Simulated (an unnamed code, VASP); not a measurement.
**Sr in VASP and in the unnamed code**

File INCAR:

```
SYSTEM = Sr
PREC     = Accurate       ! precision mode
ENCUT    = 520            ! plane-wave cutoff, eV
EDIFF    = 1E-6           ! SCF threshold, eV
ISMEAR   = -1             ! smearing method
SIGMA    = 0.08           ! smearing width, eV
LREAL    = .FALSE.        ! projectors in reciprocal space
LASPH    = .TRUE.         ! aspherical terms in the spheres
NELM     = 80             ! most SCF steps
ALGO     = Normal         ! electronic algorithm
ISIF     = 2              ! what is computed and relaxed
LWAVE    = .FALSE.        ! write WAVECAR
LCHARG   = .FALSE.        ! write CHGCAR
NBANDS   = 17             ! bands
```

The input KPOINTS:

```
Automatic mesh
0
G
  10 10 5
  0 0 0
```

File POSCAR:

```
Sr
1.0
    4.3100002207     -0.0215500011     -0.0215500011
   -2.1736629588      3.7433446820     -0.0078878479
   -0.0352500000     -0.0352500000      7.0500000000
Sr
2
Direct
    0.3333333333      0.6666666667      0.2500000000
    0.6666666667      0.3333333333      0.7500000000
```

Input for the unnamed code:

```yaml
crystal:
  lattice:
    - [4.3100002207, -0.0215500011, -0.0215500011]
    - [-2.1736629588, 3.743344682, -0.0078878479]
    - [-0.03525, -0.03525, 7.05]
  atoms:
    - { symbol: Sr, position: [0.3333333333, 0.6666666667, 0.25] }
    - { symbol: Sr, position: [0.6666666667, 0.3333333333, 0.75] }
kpoints:
  mp_grid: { grid: [10, 10, 5] }
  band_path:
    path:
      - [0.0, 0.0, 0.0]
      - [0.0, 0.0, 0.5]
      - [-0.5, 0.5, 0.0]
      - [0.0, 0.0, 0.0]
      - [0.0, -0.5, 0.0]
      - [-0.5, 0.0, 0.5]
      - [0.0, 0.0, 0.0]
      - [-0.5, 0.0, 0.0]
      - [0.0, -0.5, 0.5]
    npoints: 5
scf:
  occupations: { method: fermi_dirac, width: 0.08 }
hamiltonian:
  xc: lda
  pseudopotentials: { kind: all_electron, lapw: { basis_error: 0.001 } }
output:
  forces: true
  stress: true
  eigenvalues: true
```

Change from the starting cell: equal xy, yz and zx shear strains of -1 %.

Alike in both runs: task single point; functional LDA; k mesh 10 × 10 × 5; occupations fermi-dirac, width 0.08 eV; no spin polarisation.

```csv
,VASP,unnamed code
version,VASP 6.6.1,unnamed code
potentials or method,"VASP PAW LDA potentials, release 64 (Sr_sv), cutoff 520 eV","all-electron LAPW, scalar-relativistic"
```

```csv
,VASP,unnamed code,unnamed code less VASP
pressure (GPa),-1.6,-1.6,+0.01
"traceless stress, the component that is largest in VASP (GPa)",0.08,0.08,0.000
rms of the force components (eV/Å),0.005,0.005,0.0000
```

LDA's correlation is that of Perdew and Zunger in VASP and of Perdew and Wang (1992) in the unnamed code. Atom by atom the forces differ by 0.000 eV/Å (rms over components). The unnamed code ran all-electron here, and VASP with PAW potentials.

Cost of the runs:

|  | VASP | unnamed code |
| --- | --- | --- |
| wall time | not given | 34 s |
| run on | 1 core | 1 thread |
| processor | Intel Xeon 6975P-C (Granite Rapids) | Arm Neoverse V2 |
| launch command | `mpirun -np 1 vasp_std > vasp.out` | `dft run input.yaml --threads 1 --pin off --max-ram 3072MiB --backend cpu --events-out ev --progress --plain --runs-dir out` |

Each time is that of a single run on a shared host, so it is rough. A time includes anything else that the run computed. The unnamed code was a development build. These times show the scale of the cost.
